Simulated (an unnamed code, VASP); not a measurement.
**Ti2Co in VASP and in the unnamed code**

File POSCAR:

```
Ti2Co
1.0
    0.0000000000      3.3650000000      3.3650000000
    3.3650000000      0.0000000000      3.3650000000
    3.3650000000      3.3650000000      0.0000000000
Ti Co
4 2
Direct
    0.1250000000      0.1250000000      0.1250000000
    0.6250000000      0.1250000000      0.1250000000
    0.1250000000      0.1250000000      0.6250000000
    0.1250000000      0.6250000000      0.1250000000
    0.5000000000      0.5000000000      0.5000000000
    0.7500000000      0.7500000000      0.7500000000
```

INCAR.step1

```
SYSTEM = Ti2Co
ALGO = Normal
EDIFF = 1E-4
ENCUT = 600
GGA = PE
ISMEAR = 0
ISPIN = 2
LASPH = .True.
LCHARG = .False.
LMAXMIX = 4
LREAL = .False.
LWAVE = .True.
MAGMOM = 0.19 0.19 0.19 0.19 1.58 1.58
NELM = 150
PREC = Accurate
SIGMA = 0.1
```

Contents of INCAR.step2:

```
SYSTEM = Ti2Co
ALGO = Normal
EDIFF = 1E-6
EDIFFG = -0.01
ENCUT = 600
IBRION = 2
ISIF = 3
ISMEAR = 0
ISPIN = 2
ISTART = 1
LASPH = .True.
LCHARG = .False.
LMAXMIX = 4
LMIXTAU = .True.
LORBIT = 11
LREAL = .False.
LWAVE = .False.
MAGMOM = 0.19 0.19 0.19 0.19 1.58 1.58
METAGGA = R2SCAN
NELM = 150
NSW = 80
PREC = Accurate
SIGMA = 0.1
```

Contents of KPOINTS:

```
k-points
0
Gamma
  1 1 1
  0 0 0
```

Input for the unnamed code:

```yaml
crystal:
  lattice:
    - [0.0, 3.365, 3.365]
    - [3.365, 0.0, 3.365]
    - [3.365, 3.365, 0.0]
  atoms:
    - { symbol: Ti, position: [0.125, 0.125, 0.125], spin: 0.19 }
    - { symbol: Ti, position: [0.625, 0.125, 0.125], spin: 0.19 }
    - { symbol: Ti, position: [0.125, 0.125, 0.625], spin: 0.19 }
    - { symbol: Ti, position: [0.125, 0.625, 0.125], spin: 0.19 }
    - { symbol: Co, position: [0.5, 0.5, 0.5], spin: 1.58 }
    - { symbol: Co, position: [0.75, 0.75, 0.75], spin: 1.58 }
basis:
  ecutwfc: 500
kpoints:
  mp_grid: { grid: [1, 1, 1] }
hamiltonian:
  xc: r2scan
scf:
  occupations: { method: gaussian, width: 0.1 }
output:
  forces: true
  stress: true
  eigenvalues: true
  populations: true
magnetization:
  spin_polarized: true
relax:
  adjacent_minimum: "off"
  f_tol: 0.01
  max_steps: 60
  cell: { stress_tol: 0.05 }
```

Alike in both runs: task relaxation of cell and atoms; functional r2SCAN; k mesh 1 × 1 × 1; occupations gaussian, width 0.1 eV; collinear spin.

|  | VASP | unnamed code |
| --- | --- | --- |
| version | VASP 6.6.1 | unnamed code |
| potentials or method | VASP PAW PBE potentials, release 64 (Ti_sv, Co) | scalar-relativistic, plane waves, PAW |
| plane-wave cutoff (eV) | 600 | 500 |
| valence electrons in the cell | 66 | 82 |

|  | VASP | unnamed code | unnamed code less VASP |
| --- | --- | --- | --- |
| net moment per atom (μB) | 0.67 | 1.00 | +0.333 |
| size of the moment on the site where the two differ most (μB) | 0.79 | 1.63 | +0.847 |
| relaxed volume (Å³/atom) | 11.67 | 11.68 | +0.009 |
| relaxed length of the cell vector where the two differ most in proportion (Å) | 4.626 | 4.627 | +0.0012 |

The net moments are unlike, so the other rows may belong to different states. VASP's potentials were made for PBE, not for r2SCAN. Site moments also hang on the region over which each program counts them. VASP's potentials hold 66 valence electrons a cell and the unnamed code's 82, so a difference there can come from the potentials and not from the codes.

The k mesh is coarse, so the values compare programs but aren't converged.

Time and hardware:

|  | VASP | unnamed code |
| --- | --- | --- |
| wall time | not given | 34 s |
| run on | 1 core | 1 thread |
| processor | Intel Xeon 6975P-C (Granite Rapids) | virtual AMD Turin (Zen 5) |
| launch command | `mpirun -np 1 vasp_gam > vasp.out` | `dft run input.yaml --threads 1 --pin off --max-ram 2560MiB --backend cpu --events-out ev --progress --plain --runs-dir out` |

Each run was timed once on a host shared with other jobs, which can slow it. The unnamed code's time covers its whole relaxation, of 7 steps. The unnamed code was a development build.
